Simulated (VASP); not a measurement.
K, 1 atom in the cell. The structure is cubic, space group Pm-3m (No. 221). Conventional cell: a = 4.353 Å, b = 4.353 Å, c = 4.353 Å, α = 90.00°, β = 90.00°, γ = 90.00°. Within 5.7 Å of K (site symmetry m-3m) lie 6 K at 4.35 Å. This isn't the form of K at room conditions, which is bcc. This cell differs from its parent crystal: strained.

- Program: VASP 6.6.1
- Task: single point
- Functional: LDA
- Potentials or basis: VASP PAW LDA potentials, release 64 (K_sv)
- Cutoff: 500 eV
- k mesh: 10 × 10 × 10
- Occupations: gaussian, width 0.1 eV
- Spin: no spin polarisation
- Dipole correction: no
- Further INCAR settings: ALGO = Normal; EDIFF = 1e-06; NBANDS = 10

Potentials or basis: VASP PAW LDA potentials, release 64 (K_sv).

The run is started by

```console
$ cat potpaw_LDA.64/K_sv/POTCAR > POTCAR
$ mpirun -np 1 vasp_std > vasp.out
```

Hardware: 1 thread of Intel Xeon 8481C, with other jobs on the host.

**Question.** Estimate the wall time of this run.

**Answer.** It took 14 s on 1 thread of Intel Xeon 8481C, with other jobs on the host, peak memory 0.17 GiB. Counts: scf iterations 10, k points 56.
